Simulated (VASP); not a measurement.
# Si3Ge (Pmmn) in VASP: single point with PBE

Aim: the single point of Si3Ge with PBE.

Program: VASP 6.6.1. These are calculated values, not measurements. Logs are shortened: lines on timing, memory, paths and dates and some standing lists are left out, and cuts for length are marked.

### Step 1. The cell of the first run

Symmetry: Pmmn, No. 59, orthorhombic system. Conventional cell: a = 4.707 Å, b = 5.329 Å, c = 5.130 Å, α = 90.00°, β = 90.00°, γ = 90.00°. Within 3.4 Å of Si (site symmetry mm2) lie 8 Si at 2.59 to 3.20 Å and 4 Ge at 2.72 to 3.31 Å. Within 3.4 Å of Si (site symmetry m) lie 8 Si at 2.59 to 3.21 Å and 4 Ge at 2.72 to 3.07 Å. Within 3.7 Å of Ge (site symmetry mm2) lie 14 Si at 2.72 to 3.66 Å.

The cell was generated, and may not be a known phase.

### Step 2. Single point, PBE

The input, INCAR:

```
PREC = Accurate ; ENCUT = 500
EDIFF = 1E-6 ; ISMEAR = 0
SIGMA = 0.2 ; LREAL = F
LASPH = T ; NELM = 120
ALGO = Normal ; ISIF = 2
LWAVE = F ; LCHARG = F
GGA = PE ; NBANDS = 36
GGA_COMPAT = F
```

The input, KPOINTS:

```
regular mesh
0
Gamma
  4 3 3
```

The input, POSCAR:

```
Si3Ge
1.0
    4.7074927756      0.0000000000      0.0000000000
    0.0000000000      5.3287255509      0.0000000000
    0.0000000000      0.0000000000      5.1300357368
Si Ge
6 2
Direct
    0.5000000000      0.0000000000      0.7795542598
    0.0000000000      0.5000000000      0.2204457402
    0.0000000000      0.2498710584      0.7879641278
    0.5000000000      0.2501289416      0.2120358722
    0.0000000000      0.7501289416      0.7879641278
    0.5000000000      0.7498710584      0.2120358722
    0.0000000000      0.0000000000      0.3261723830
    0.5000000000      0.5000000000      0.6738276170
```

Potentials or basis: VASP PAW PBE potentials, release 64 (Si, Ge_d).

On the command line:

```sh
$ cat potpaw_PBE.64/Si/POTCAR potpaw_PBE.64/Ge_d/POTCAR > POTCAR
$ mpirun -np 1 vasp_std > vasp.out
```

OUTCAR:

```text
PREC = Accurate
   ENCUT = 500
   EDIFF = 1E-6
   ISMEAR = 0
   LREAL = F
   LASPH = T
   NELM = 120
   ISIF = 2
   GGA = PE

 ion  position               nearest neighbor table
   1  0.500  0.000  0.780-   4 2.59   6 2.59   5 2.70   3 2.70   3 2.70   5 2.70   8 2.72   8 2.72

   2  0.000  0.500  0.220-   3 2.59   5 2.59   4 2.70   6 2.70   4 2.70   6 2.70   7 2.72   7 2.72

   3  0.000  0.250  0.788-   2 2.59   5 2.66   5 2.67   1 2.70   1 2.70   7 2.72   8 2.77   8 2.77
[... 7 lines left out ...]
   7  0.000  0.000  0.326-   3 2.72   5 2.72   2 2.72   2 2.72   6 2.77   4 2.77   4 2.77   6 2.77

   8  0.500  0.500  0.674-   4 2.72   6 2.72   1 2.72   1 2.72   3 2.77   5 2.77   3 2.77   5 2.77

  LATTYP: Found a simple orthorhombic cell.
 ALAT       =     4.7074927756
 B/A-ratio  =     1.0897596622
 C/A-ratio  =     1.1319668038

  Lattice vectors:

 A1 = (  -4.7074927756,   0.0000000000,   0.0000000000)
 A2 = (   0.0000000000,   0.0000000000,   5.1300357368)
 A3 = (   0.0000000000,   5.3287255509,   0.0000000000)

Analysis of symmetry for initial positions (statically):
=====================================================================
 Subroutine PRICEL returns:
 Original cell was already a primitive cell.

 Routine SETGRP: Setting up the symmetry group for a
 simple orthorhombic supercell.

 Subroutine GETGRP returns: Found  8 space group operations
 (whereof  4 operations were pure point group operations)
 out of a pool of  8 trial point group operations.

The static configuration has the point symmetry C_2v.
 The point group associated with its full space group is D_2h.

Analysis of symmetry for dynamics (positions and initial velocities):
=====================================================================
 Subroutine PRICEL returns:
 Original cell was already a primitive cell.

 Routine SETGRP: Setting up the symmetry group for a
 simple orthorhombic supercell.

 Subroutine GETGRP returns: Found  8 space group operations
 (whereof  4 operations were pure point group operations)
 out of a pool of  8 trial point group operations.

The dynamic configuration has the point symmetry C_2v.
 The point group associated with its full space group is D_2h.

 Subroutine INISYM returns: Found  8 space group operations
[... 97 lines left out ...]
   LREAL  =      F    real-space projection
   EDIFFG = 0.1E-04   stopping-criterion for IOM
   NSW    =      0    number of steps for IOM
   IBRION =     -1    ionic relax: 0-MD 1-quasi-New 2-CG
   NFREE  =      0    steps in history (QN), initial steepest desc. (CG)
   ISIF   =      2    stress and relaxation
   ISYM   =      2    0-nonsym 1-usesym 2-fastsym
   POTIM  = 0.5000    time-step for ionic-motion
   TEBEG  =    0.0;   TEEND  =   0.0 temperature during run
   PSTRESS=    0.0 pullay stress
   NELECT =      52.0000    total number of electrons
   NUPDOWN=      -1.0000    fix difference up-down
   EMIN   =  10.00;   EMAX   =-10.00  energy-range for DOS
   EFERMI =   0.00;   METHOD = LEGACY
   ISMEAR =     0;   SIGMA  =   0.20  broadening in eV -4-tet -1-fermi 0-gaus
   EFERMI_NEDOS =   21; number of points for ismear=-14 and -15
   IALGO  =     38    algorithm
   IMIX   =      4    mixing-type and parameters
     AMIX     =   0.40;   BMIX     =  1.00
     AMIX_MAG =   1.60;   BMIX_MAG =  1.00
  volume/ion in A,a.u.               =      16.09       108.55
  Fermi-wavevector in a.u.,A,eV,Ry     =   1.210314  2.287162 19.930638  1.464861
  Thomas-Fermi vector in A             =   2.345865
   LORBIT       =      0    0 simple, 1 ext, 2 COOP (PROOUT), +10 PAW based schemes
   GGA     = PE    functional components
   LHFCALC =     F    Hartree Fock is set to
   AEXX    =    0.0000 exact exchange contribution
   IVDW    =     0    specifies the selected vdW correction
   LEPSILON=     F    determine dielectric tensor
   LRPA    =     F    only Hartree local field effects (RPA)
 non-spin polarized calculation
 Gauss-broadening in eV      SIGMA  =   0.20
  energy-cutoff  :      500.00
  volume of cell :      128.69
 maximum number of plane-waves:      3298
 NGX is ok and might be reduce to    36

 number of electron      52.0000012 magnetization

 Free energy of the ion-electron system (eV)
  ---------------------------------------------------
  ext. energy  EPLUGINS =         0.00000000
  ---------------------------------------------------
  free energy    TOTEN  =       -37.92808210 eV

  energy without entropy =      -37.89335672  energy(sigma->0) =      -37.91071941

 E-fermi :   8.6025     XC(G=0): -11.0737

 val. band max:        8.4594796209   @ k =   0.0000   0.3333   0.0000
 cond. band min:       8.7524626556   @ k =   0.2500   0.3333   0.0000
 fundamental gap:      0.2929830347
 Fermi energy:         8.6024904869

 k-point     1 :       0.0000    0.0000    0.0000
  band No.  band energies     occupation
      1     -16.0704      2.00000
      2     -16.0674      2.00000
      3     -16.0667      2.00000
      4     -16.0659      2.00000
      5     -16.0636      2.00000
      6     -16.0629      2.00000
[... 457 lines left out ...]
     35      12.6464      0.00000
     36      12.6466      0.00000

------------------------ aborting loop because EDIFF is reached ----------------------------------------

  FORCE on cell =-STRESS in cart. coord.  units (eV):
  Direction    XX          YY          ZZ          XY          YZ          ZX
  --------------------------------------------------------------------------------------
  -------------------------------------------------------------------------------------
  Total        0.0738641     -0.2399452      0.0006549      0.0000000      0.0000000      0.0000000
  in kB        0.9196250     -2.9873710      0.0081534      0.0000000      0.0000000      0.0000000
  external PRESSURE =      -0.6865309 kB  Pullay stress =       0.0000000 kB

 VOLUME and BASIS-vectors are now :
 -----------------------------------------------------------------------------
  energy-cutoff  :      500.00
  volume of cell :      128.69
      direct lattice vectors                 reciprocal lattice vectors
     4.707492776  0.000000000  0.000000000     0.212427304  0.000000000  0.000000000
     0.000000000  5.328725551  0.000000000     0.000000000  0.187662132  0.000000000
     0.000000000  0.000000000  5.130035737     0.000000000  0.000000000  0.194930416

 POSITION                                       TOTAL-FORCE (eV/Angst)
 -----------------------------------------------------------------------------------
      2.35375      0.00000      3.99914         0.000000      0.000000      0.005450
      0.00000      2.66436      1.13089         0.000000      0.000000     -0.005450
      0.00000      1.33149      4.04228         0.000000     -0.025034      0.020015
      2.35375      1.33287      1.08775        -0.000000      0.025034     -0.020015
      0.00000      3.99723      4.04228         0.000000      0.025034      0.020015
      2.35375      3.99586      1.08775        -0.000000     -0.025034     -0.020015
      0.00000      0.00000      1.67328         0.000000      0.000000     -0.022440
      2.35375      2.66436      3.45676         0.000000      0.000000      0.022440
 -----------------------------------------------------------------------------------
    total drift:                                0.000000      0.000000      0.000000

  FREE ENERGIE OF THE ION-ELECTRON SYSTEM (eV)
  ---------------------------------------------------
  free  energy   TOTEN  =       -37.9280820964 eV

  energy  without entropy=      -37.8933567160  energy(sigma->0) =      -37.91071941
```

OSZICAR:

```text
N       E                     dE             d eps       ncg     rms          rms(c)
DAV:   1     0.395270570161E+03    0.39527E+03   -0.22360E+04  1092   0.259E+03
DAV:   2     0.306759769383E+02   -0.36459E+03   -0.34485E+03   888   0.706E+02
DAV:   3    -0.347334886068E+02   -0.65409E+02   -0.63681E+02  1008   0.151E+02
DAV:   4    -0.380444312763E+02   -0.33109E+01   -0.32640E+01  1064   0.358E+01
DAV:   5    -0.381310334727E+02   -0.86602E-01   -0.86498E-01  1048   0.667E+00    0.642E+00
DAV:   6    -0.379764174334E+02    0.15462E+00   -0.22808E-01  1228   0.380E+00    0.362E+00
DAV:   7    -0.379306162657E+02    0.45801E-01   -0.13406E-01  1172   0.187E+00    0.466E-01
DAV:   8    -0.379281348614E+02    0.24814E-02   -0.13593E-02  1152   0.970E-01    0.227E-01
DAV:   9    -0.379280669477E+02    0.67914E-04   -0.13898E-03  1000   0.187E-01    0.137E-01
DAV:  10    -0.379280805050E+02   -0.13557E-04   -0.10687E-04  1136   0.682E-02    0.456E-02
DAV:  11    -0.379280844705E+02   -0.39655E-05   -0.13823E-05  1036   0.251E-02    0.912E-03
DAV:  12    -0.379280822118E+02    0.22587E-05   -0.25139E-06   824   0.690E-03    0.807E-03
DAV:  13    -0.379280820964E+02    0.11536E-06   -0.30076E-07   564   0.447E-03
   1 F= -.37928082E+02 E0= -.37910719E+02  d E =-.347254E-01
```

stdout:

```text
POSCAR found type information on POSCAR SiGe
 POSCAR found :  2 types and       8 ions
 scaLAPACK will be used
 LDA part: xc-table for (Slater+PW92), standard interpolation
 POSCAR, INCAR and KPOINTS ok, starting setup
 FFT: planning ... GRIDC
 FFT: planning ... GRID_SOFT
 FFT: planning ... GRID
 WAVECAR not read
 entering main loop
```

It used 43 s of CPU time on 1 thread of Intel(R) Xeon(R) Processor (Emerald Rapids), on a shared host.

Results:

| Quantity | Value |
| --- | --- |
| Free energy | -37.9281 eV |
| Pressure | -0.1 GPa |
| Largest force | 0.032 eV/Å |
| Band gap on the k mesh | zero (bands 26 and 27 overlap by 2.53 eV) |

Forces on the atoms (eV/Å):
```
Si   0.000  0.000  0.005
Si   0.000  0.000 -0.005
Si   0.000 -0.025  0.020
Si   0.000  0.025 -0.020
Si   0.000  0.025  0.020
Si   0.000 -0.025 -0.020
Ge   0.000  0.000 -0.022
Ge   0.000  0.000  0.022
```

Caveat: the k points lie up to 0.41 Å⁻¹ apart, too coarse for converged energies and pressures of a metal.

The gap in the log of VASP goes by the Fermi energy; the results here count the filled bands.